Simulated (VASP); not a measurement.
# H2 in VASP: vibrations by perturbation theory with PBE

Aim: the vibrations by perturbation theory of H2 with PBE.

All numbers are computed with VASP 6.6.1; they aren't measurements. Logs are shortened: lines on timing, memory, paths and dates and some standing lists are left out, and cuts for length are marked.

### 1 The cell of the first run

The cell holds a cluster in a box, 2 atoms: a = 7.000 Å, b = 7.000 Å, c = 9.000 Å, α = 90.00°, β = 90.00°, γ = 90.00°.

### 2 Vibrations by perturbation theory, PBE, collinear spin

INCAR

```
PREC     = Accurate       # precision mode
ENCUT    = 500            # plane-wave cutoff, eV
EDIFF    = 1E-8           # SCF threshold, eV
ISMEAR   = -1             # smearing method
SIGMA    = 0.1            # smearing width, eV
LREAL    = F              # projectors in reciprocal space
LASPH    = T              # aspherical terms in the spheres
NELM     = 200            # most SCF steps
ALGO     = Normal         # electronic algorithm
ISIF     = 2              # what is computed and relaxed
LWAVE    = F              # write WAVECAR
LCHARG   = F              # write CHGCAR
ISPIN    = 2              # spin polarisation
MAGMOM   = 1 1            # initial moments
LORBIT   = 11             # projections on sites
GGA      = PE             # functional
IBRION   = 8              # ionic algorithm
NSW      = 1              # ionic steps
GGA_COMPAT= F
```

KPOINTS

```
regular mesh
0
Gamma
  1 1 2
```

POSCAR

```
H
1.0
    7.0000000000      0.0000000000      0.0000000000
    0.0000000000      7.0000000000      0.0000000000
    0.0000000000      0.0000000000      9.0000000000
H
2
Direct
    0.5000000000      0.5000000000      0.3333333333
    0.5000000000      0.5000000000      0.6666666667
```

Potentials or basis: VASP PAW PBE potentials, release 64 (H).

Started as:

```bash
cat potpaw_PBE.64/H/POTCAR > POTCAR
mpirun -np 1 vasp_std > vasp.out
```

OUTCAR:

```text
PREC = Accurate
   ENCUT = 500
   EDIFF = 1E-8
   ISMEAR = -1
   LREAL = F
   LASPH = T
   NELM = 200
   ISIF = 2
   ISPIN = 2
   LORBIT = 11
   GGA = PE
   IBRION = 8
   NSW = 1

 ion  position               nearest neighbor table
   1  0.500  0.500  0.333-
   2  0.500  0.500  0.667-

  LATTYP: Found a simple tetragonal cell.
 ALAT       =     7.0000000000
 C/A-ratio  =     1.2857142857

  Lattice vectors:

 A1 = (   7.0000000000,   0.0000000000,   0.0000000000)
 A2 = (   0.0000000000,   7.0000000000,   0.0000000000)
 A3 = (   0.0000000000,   0.0000000000,   9.0000000000)

Analysis of symmetry for initial positions (statically):
=====================================================================
 Subroutine PRICEL returns:
 Original cell was already a primitive cell.

 Routine SETGRP: Setting up the symmetry group for a
 simple tetragonal supercell.

 Subroutine GETGRP returns: Found 16 space group operations
 (whereof 16 operations were pure point group operations)
 out of a pool of 16 trial point group operations.

The static configuration has the point symmetry D_4h.

Analysis of symmetry for dynamics (positions and initial velocities):
=====================================================================
 Subroutine PRICEL returns:
 Original cell was already a primitive cell.

 Routine SETGRP: Setting up the symmetry group for a
 simple tetragonal supercell.

 Subroutine GETGRP returns: Found 16 space group operations
 (whereof 16 operations were pure point group operations)
 out of a pool of 16 trial point group operations.

The dynamic configuration has the point symmetry D_4h.

Analysis of structural, dynamic, and magnetic symmetry:
=====================================================================
 Subroutine PRICEL returns:
 Original cell was already a primitive cell.

 Routine SETGRP: Setting up the symmetry group for a
[... 205 lines left out ...]
    total drift:                                0.000000      0.000000      0.000000

  FREE ENERGIE OF THE ION-ELECTRON SYSTEM (eV)
  ---------------------------------------------------
  free  energy   TOTEN  =        -2.2263475461 eV

  energy  without entropy=       -2.2263475459  energy(sigma->0) =       -2.22634755

[... ionic steps 2 to 3 ...]

--------------------------------------- Ionic step        4  -------------------------------------------

------------------------ aborting loop because EDIFF is reached ----------------------------------------

[... ionic steps 5 to 5 ...]

--------------------------------------- Ionic step        6  -------------------------------------------

 Free energy of the ion-electron system (eV)
  ---------------------------------------------------
  ---------------------------------------------------
  free energy    TOTEN  =        -0.01505520 eV

  energy without entropy =       -0.01505520

------------------------ aborting loop because EDIFF is reached ----------------------------------------

 INTERNAL STRAIN TENSOR  FOR ION    1  DIRECTION 3   (eV/Angst):
 -----------------------------------------------------------------------------
     0.00299  0.00000 -0.00000
    -0.00000  0.00299 -0.00000
     0.00000  0.00000  0.38307

 INTERNAL STRAIN TENSOR FOR ION    2 for displacements in x,y,z  (eV/Angst):
          X           Y           Z          XY          YZ          ZX
  --------------------------------------------------------------------------------
  x     0.00000     0.00000     0.00000     0.00000     0.00000     0.04965
  y     0.00000     0.00000     0.00000     0.00000     0.04965     0.00000
  z    -0.00299    -0.00299    -0.38307    -0.00000    -0.00000    -0.00000

 SECOND DERIVATIVES (NOT SYMMETRIZED)
 ------------------------------------
               1X          1Y          1Z          2X          2Y          2Z
  1X     0.015736    0.000000    0.000000   -0.015736    0.000000    0.000000
  1Y     0.000000    0.015736   -0.000000    0.000000   -0.015736    0.000000
  1Z     0.000000    0.000000   -0.141843    0.000000    0.000000    0.141843
  2X    -0.015736    0.000000    0.000000    0.015736    0.000000    0.000000
  2Y     0.000000   -0.015736    0.000000    0.000000    0.015736   -0.000000
  2Z     0.000000    0.000000    0.141843    0.000000    0.000000   -0.141843

 Eigenvectors and eigenvalues of the dynamical matrix
 ----------------------------------------------------

   1 f  =    8.326642 THz    52.317833 2PiTHz  277.746870 cm-1    34.436208 meV
             X         Y         Z           dx          dy          dz
      3.500000  3.500000  3.000000     0.000000    0.000000    0.707107
      3.500000  3.500000  6.000000     0.000000    0.000000   -0.707107

   2 f  =    0.000000 THz     0.000000 2PiTHz    0.000000 cm-1     0.000000 meV
             X         Y         Z           dx          dy          dz
      3.500000  3.500000  3.000000    -0.707107    0.000000    0.000000
      3.500000  3.500000  6.000000    -0.707107    0.000000    0.000000

   3 f/i=    0.000000 THz     0.000000 2PiTHz    0.000001 cm-1     0.000000 meV
             X         Y         Z           dx          dy          dz
      3.500000  3.500000  3.000000     0.000000    0.683418    0.181492
      3.500000  3.500000  6.000000     0.000000    0.683418    0.181492
[... 11 lines left out ...]
   6 f/i=    2.773378 THz    17.425647 2PiTHz   92.509930 cm-1    11.469764 meV
             X         Y         Z           dx          dy          dz
      3.500000  3.500000  3.000000    -0.707107    0.000000    0.000000
      3.500000  3.500000  6.000000     0.707107    0.000000    0.000000

--------------------------------------------------------------------------------------------------------

 ELASTIC MODULI CONTR FROM IONIC RELAXATION (kBar)
 Direction    XX          YY          ZZ          XY          YZ          ZX
 --------------------------------------------------------------------------------
 XX          -0.0002     -0.0002     -0.0294     -0.0000     -0.0000     -0.0000
 YY          -0.0002     -0.0002     -0.0294     -0.0000     -0.0000     -0.0000
 ZZ          -0.0294     -0.0294     -3.7585     -0.0000     -0.0000     -0.0000
 XY          -0.0000     -0.0000     -0.0000     -0.0000     -0.0000     -0.0000
 YZ          -0.0000     -0.0000     -0.0000     -0.0000     -0.0000     -0.0000
 ZX          -0.0000     -0.0000     -0.0000     -0.0000     -0.0000     -0.0000
 --------------------------------------------------------------------------------

 total charge

# of ion       s       p       d       tot
------------------------------------------
    1        0.380   0.000   0.000   0.380
    2        0.380   0.000   0.000   0.380
--------------------------------------------------
tot          0.761   0.000   0.000   0.761

 magnetization (x)

# of ion       s       p       d       tot
------------------------------------------
    1        0.380   0.000   0.000   0.380
    2        0.380   0.000   0.000   0.380
--------------------------------------------------
tot          0.761   0.000   0.000   0.761
```

OSZICAR:

```text
N       E                     dE             d eps       ncg     rms          rms(c)
DAV:   1     0.525152023272E+01    0.52515E+01   -0.30818E+02    48   0.140E+02
DAV:   2    -0.104267816518E+01   -0.62942E+01   -0.62448E+01    48   0.200E+01
DAV:   3    -0.221746807008E+01   -0.11748E+01   -0.11748E+01    72   0.132E+01
[... 85 lines left out ...]
RMM:  18    -0.150550588428E-01    0.87371E-07   -0.77450E-11   107   0.634E-05    0.940E-06
RMM:  19    -0.150552659921E-01   -0.20715E-06   -0.13875E-11   107   0.328E-05    0.583E-06
RMM:  20    -0.150551562256E-01    0.10977E-06   -0.14221E-10   108   0.706E-05    0.823E-06
RMM:  21    -0.150552666063E-01   -0.11038E-06   -0.36365E-11   107   0.475E-05    0.682E-06
RMM:  22    -0.150551986575E-01    0.67949E-07   -0.30910E-11   108   0.345E-05    0.475E-06
RMM:  23    -0.150551962473E-01    0.24101E-08   -0.12403E-11   108   0.270E-05    0.384E-06
 Linear response finished
```

stdout:

```text
POSCAR found type information on POSCAR H
 POSCAR found :  1 types and       2 ions
 scaLAPACK will be used
 LDA part: xc-table for (Slater+PW92), standard interpolation
 POSCAR, INCAR and KPOINTS ok, starting setup
 FFT: planning ... GRIDC
 FFT: planning ... GRID_SOFT
 FFT: planning ... GRID
 WAVECAR not read
 entering main loop
 Linear response reoptimize wavefunctions to high precision
 Linear response DOF=           2
 Linear response progress:
 first order change of Fermi-energy   0.43466E-04
 force on displaced ion       1 direction 1 :   0.016   0.000  -0.000
 Linear response progress:
 first order change of Fermi-energy  -0.40326E+00
 force on displaced ion       1 direction 3 :   0.000   0.000  -0.142
 Linear response finished
```

It took 8.8 min on 1 thread of Intel Xeon (Emerald Rapids), shared host; peak memory 0.77 GiB.

What came out:

| Quantity | Value |
| --- | --- |
| Net moment | 2.00 μB per cell |
| Site moments | H +0.38 μB |
| Valence electrons inside the program's atomic spheres | H 0.38 |
| Highest phonon frequency at Γ | 278 cm⁻¹ |
| Most unstable mode | 93i cm⁻¹ |

Phonon frequencies in cm⁻¹ (negative: imaginary):
```
              q point        frequencies
(0.000, 0.000, 0.000)  -93 -93 0 0 0 278
```

Caveat: some modes are imaginary.
